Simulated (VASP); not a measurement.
Write the native input for VASP 6.6.1 that does the following.

- Task: single point
- Functional: PBEsol
- Potentials or basis: VASP PAW PBE potentials, release 64 (Si)
- Cutoff: 400 eV
- k mesh: 2 × 2 × 2
- Occupations: gaussian, width 0.05 eV
- Spin: no spin polarisation
- Dipole correction: no
- Further INCAR settings: ALGO = Normal; EDIFF = 1e-06; NBANDS = 48

The structure of Si (a cell with a defect) lies in POSCAR:

```
Si
1.0
    0.0000000000      5.4300000000      5.4300000000
    5.4300000000      0.0000000000      5.4300000000
    5.4300000000      5.4300000000      0.0000000000
Si
17
Direct
   -0.0109853591     -0.0121078269      0.0325330571
    0.1266207182      0.1254376611      0.1281387661
    0.0056046961      0.0048829650      0.4993240331
    0.1110461326      0.1103488950      0.6581811234
    0.0159679558      0.4969946593     -0.0083534070
    0.1258772560      0.6169724678      0.1332837017
    0.0062186004      0.4812029466      0.5042836096
    0.1544234807      0.6107722836      0.6194954880
    0.4981990792      0.0147598527     -0.0084034991
    0.6180771639      0.1246318600      0.1333839779
    0.4818904236      0.0054156538      0.5043817680
    0.6115644567      0.1537662983      0.6194434622
    0.4974902394      0.4962465930     -0.0065946593
    0.6478498158      0.6466142726      0.0604162983
    0.5198000000      0.5191653775      0.4402548803
    0.6118700737      0.6109470534      0.6211741252
    0.8005019337      0.7997067219      0.5954864641
```

The input as run:

INCAR

```
SYSTEM = Si
PREC = Accurate
ENCUT = 400
EDIFF = 1E-6
ISMEAR = 0
SIGMA = 0.05
LREAL = .FALSE.
LASPH = .TRUE.
NELM = 120
ALGO = Normal
ISIF = 2
LWAVE = .FALSE.
LCHARG = .TRUE.
GGA = PS
LELF = .TRUE.
LVHAR = .TRUE.
NBANDS = 48
GGA_COMPAT = .FALSE.
```

KPOINTS

```
regular mesh
0
G
  2 2 2
  0 0 0
```

Potentials or basis: VASP PAW PBE potentials, release 64 (Si).

Run with:

```bash
$ cat potpaw_PBE.64/Si/POTCAR > POTCAR
$ mpirun -np 1 vasp_std > vasp.out
```

It gave:

| Property | Result |
| --- | --- |
| Pressure | 3.0 GPa |
| Largest force | 0.063 eV/Å |
| Band gap on the k mesh | 0.02 eV |

Caveat: the k points lie up to 0.50 Å⁻¹ apart; the PAW data sets were made with another functional, which shifts forces and pressure a little.

It took 120 s on 1 thread of Intel Xeon 8481C, on a shared host, peak memory 0.34 GiB.
